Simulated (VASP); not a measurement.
# Mg3Zn2O5: single point with PBE

The system is Mg3Zn2O5.

```
CELL_PARAMETERS angstrom
3.03567 0.00000 0.00000
0.00000 -4.28189 0.00000
-1.51784 2.14094 -7.56935
ATOMIC_POSITIONS crystal
Mg 0.59958 0.59958 0.19915
Mg 0.40042 0.40042 0.80085
Mg 0.00000 0.00000 0.00000
Zn 0.19961 0.19961 0.39921
Zn 0.80039 0.80039 0.60079
O 0.40253 0.90253 0.80507
O 0.19759 0.69759 0.39518
O 0.00000 0.50000 0.00000
O 0.80241 0.30241 0.60482
O 0.59747 0.09747 0.19493
```

```
Program             : VASP 6.6.1
Task                : single point
Functional          : PBE
Potentials or basis : VASP PAW PBE potentials, release 64 (Mg, Zn, O)
Cutoff              : 520 eV
k mesh              : 4 × 4 × 4
Occupations         : gaussian, width 0.1 eV
Spin                : no spin polarisation
```

```
Pressure               : -0.1 GPa
Largest force          : 0.064 eV/Å
Band gap on the k mesh : 2.53 eV (least direct gap 2.77 eV)
```

Forces in eV/Å, atoms in the order of the input:
```
Mg   0.000  0.000  0.006
Mg   0.000  0.000 -0.006
Mg   0.000  0.000  0.000
Zn   0.000  0.000  0.004
Zn   0.000  0.000 -0.004
O    0.000  0.000 -0.064
O    0.000  0.000  0.061
O    0.000  0.000  0.000
O    0.000  0.000 -0.061
O    0.000  0.000  0.064
```

Stress tensor (GPa, compression positive):
```
 0.06  0.00  0.00
 0.00 -0.13  0.00
 0.00  0.00 -0.12
```

Levels at points of the mesh, in eV from the valence-band top:
```
           k point  band 27  band 28  band 29  band 30  band 31  band 32  band 33  band 34
(0.00, 0.00, 0.00)    -0.61    -0.57    -0.38    -0.24     2.53     5.88     6.90     7.78
(0.50, 0.00, 0.00)    -1.72    -1.58    -0.68    -0.47     5.80     6.02     8.46     8.65
(0.00, 0.50, 0.00)    -0.37    -0.33    -0.12    -0.06     5.93     5.97     6.57     6.70
(0.50, 0.50, 0.00)    -0.99    -0.30    -0.20    -0.14     6.48     7.36     8.04     8.14
(0.00, 0.00, 0.50)    -0.85    -0.63    -0.53    -0.11     3.69     4.68     6.50     8.83
```

Run time: 75 s on 1 thread of Intel(R) Xeon(R) Platinum 8259CL CPU @ 2.50GHz (Skylake/Cascade Lake), on a shared host, peak memory 0.23 GiB.

Caveat: the k points lie up to 0.53 Å⁻¹ apart. A k mesh can miss the band edges.
